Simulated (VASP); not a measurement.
Input of a VASP 6.6.1 run:

INCAR

```
PREC = Accurate
ENCUT = 520
EDIFF = 1E-7
ISMEAR = -1
SIGMA = 0.05
LREAL = False
LASPH = True
NELM = 100
ALGO = Normal
ISIF = 2
LWAVE = False
LCHARG = False
GGA = PS
IBRION = 2
NSW = 45
EDIFFG = -0.08
KPAR = 4
```

File KPOINTS:

```
regular mesh
0
Gamma
  2 2 3
```

Contents of POSCAR:

```
Tl12Cu
1.0
    6.9200000000      0.0000000000      0.0000000000
   -5.1900000000      8.9893440000      0.0000000000
    0.0000000000      0.0000000000      5.5325400000
Tl Cu
12 1
Direct
    0.0000000000      0.0000000000      0.0000000000
    0.1666667000      0.2222222000      0.5000000000
    0.0000000000      0.3333333000      0.0000000000
    0.1666667000      0.5555556000      0.5000000000
    0.0000000000      0.6666667000      0.0000000000
    0.1666667000      0.8888889000      0.5000000000
    0.5000000000      0.0000000000      0.0000000000
    0.6666667000      0.2222222000      0.5000000000
    0.5000000000      0.3333333000      0.0000000000
    0.6666667000      0.5555556000      0.5000000000
    0.5000000000      0.6666667000      0.0000000000
    0.6666667000      0.8888889000      0.5000000000
    0.8272646000      0.1065476000      0.7555452000
```

Potentials or basis: VASP PAW PBE potentials, release 64 (Tl_d, Cu).

The run is started by

```bash
$ cat potpaw_PBE.64/Tl_d/POTCAR potpaw_PBE.64/Cu/POTCAR > POTCAR
$ mpirun -np 4 vasp_std > vasp.out
```

(1) What does it give for the band gap on the k mesh?

(2) What does it give for the energy gained by relaxing?

Results:

(1) zero (an odd number of electrons rules out a gap without spin polarisation).

(2) 78.5 meV/atom.

Caveat: the k points lie up to 0.46 Å⁻¹ apart, too coarse for converged energies and pressures of a metal; spin-orbit coupling is left out, which moves the levels of the heavy elements.

Timing: the PBEsol relaxation behind this (13 atoms in its input) took 17 min on 4 MPI ranks of Intel Xeon Platinum 8259CL (Skylake/Cascade Lake). The host was shared, so the time is rough.
